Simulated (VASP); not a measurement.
Set up this calculation in VASP 6.6.1, as the native input.

```yaml
Task: single point
Functional: LDA
Potentials_or_basis: VASP PAW LDA potentials, release 64 (Rb_sv, Sr_sv)
Cutoff: 500 eV
k_mesh: 4 × 4 × 4
Occupations: gaussian, width 0.15 eV
Spin: no spin polarisation
Dipole_correction: no
Further_INCAR_settings: ALGO = Normal; EDIFF = 1e-06; NBANDS = 28
```

The structure of RbSr3 lies in POSCAR:

```
RbSr3
1.0
    6.2473850000      0.0000000000      0.0000000000
    0.0000000000      6.2473850000      0.0000000000
    0.0000000000      0.0000000000      6.2473850000
Rb Sr
1 3
Direct
    0.0000000000      0.0000000000      0.0000000000
    0.0000000000      0.5000000000      0.5000000000
    0.5000000000      0.0000000000      0.5000000000
    0.5000000000      0.5000000000      0.0000000000
```

The input as run:

INCAR

```
PREC = Accurate
ENCUT = 500
EDIFF = 1E-6
ISMEAR = 0
SIGMA = 0.15
LREAL = False
LASPH = True
NELM = 120
ALGO = Normal
ISIF = 2
LWAVE = False
LCHARG = False
NBANDS = 28
GGA_COMPAT = False
```

KPOINTS

```
regular mesh
0
Gamma
  4 4 4
```

Potentials or basis: VASP PAW LDA potentials, release 64 (Rb_sv, Sr_sv).

Run with:

```console
$ cat potpaw_LDA.64/Rb_sv/POTCAR potpaw_LDA.64/Sr_sv/POTCAR > POTCAR
$ mpirun -np 1 vasp_std > vasp.out
```

Results of the run:

```
Pressure               : -1.0 GPa
Band gap on the k mesh : zero (an odd number of electrons rules out a gap without spin polarisation)
```

Wall time 76 s on 1 thread of Intel(R) Xeon(R) Processor (Emerald Rapids) (shared host), peak memory 0.28 GiB.
